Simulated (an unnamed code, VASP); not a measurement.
# GeCl2: VASP beside the unnamed code

File INCAR:

```
SYSTEM = GeCl2
  PREC = Accurate
  ENCUT = 520
  EDIFF = 1E-7
  ISMEAR = 0
  SIGMA = 0.02
  LREAL = .False.
  LASPH = .True.
  NELM = 60
  ALGO = Normal
  ISIF = 2
  LWAVE = .False.
  LCHARG = .False.
  GGA = PE
  NBANDS = 21
```

Contents of KPOINTS:

```
Automatic mesh
0
Gamma
  6 6 6
  0 0 0
```

Contents of POSCAR:

```
GeCl2
1.0
    0.0000000000      3.2071947297      3.2071947297
    3.2071947297      0.0000000000      3.2071947297
    3.2071947297      3.2071947297      0.0000000000
Ge Cl
1 2
Direct
    0.0000000000      0.0000000000      0.0000000000
    0.2500000000      0.2500000000      0.2500000000
    0.7500000000      0.7500000000      0.7500000000
```

Input for the unnamed code:

```yaml
crystal:
  lattice:
    - [0.0, 3.2071947297, 3.2071947297]
    - [3.2071947297, 0.0, 3.2071947297]
    - [3.2071947297, 3.2071947297, 0.0]
  atoms:
    - { symbol: Ge, position: [0.0, 0.0, 0.0] }
    - { symbol: Cl, position: [0.25, 0.25, 0.25] }
    - { symbol: Cl, position: [0.75, 0.75, 0.75] }
basis:
  ecutwfc: 420
kpoints:
  mp_grid: { grid: [6, 6, 6] }
hamiltonian:
  xc: pbe
scf:
  occupations: { method: gaussian, width: 0.02 }
output:
  forces: true
  stress: true
  eigenvalues: true
```

Alike in both runs: task single point; functional PBE; k mesh 6 × 6 × 6; occupations gaussian, width 0.02 eV; no spin polarisation.

```csv
,VASP,unnamed code
version,VASP 6.6.1,unnamed code
potentials or method,"VASP PAW PBE potentials, release 64 (Ge_d, Cl)","scalar-relativistic, plane waves, PAW"
plane-wave cutoff (eV),520,420
valence electrons in the cell,28,28
```

|  | VASP | unnamed code | unnamed code less VASP |
| --- | --- | --- | --- |
| gap on the k mesh at the Fermi level (eV) | 2.46 | 2.45 | -0.006 |
| least direct gap on the mesh (eV) | 3.37 | 3.37 | -0.002 |
| pressure (GPa) | 5.0 | 5.1 | +0.06 |

Time and hardware:

- unnamed code: 0.56 s of wall time on 1 thread of an AMD EPYC 9R45 (Zen 5), started by `dft run input.yaml --threads 1 --pin off --max-ram 2048MiB --backend cpu --events-out ev --progress --plain --runs-dir out`.

Each time is that of a single run on a host shared with other jobs, which can slow it. A run may also have computed things that aren't shown. The unnamed code was a development build. These times show the scale of the cost.
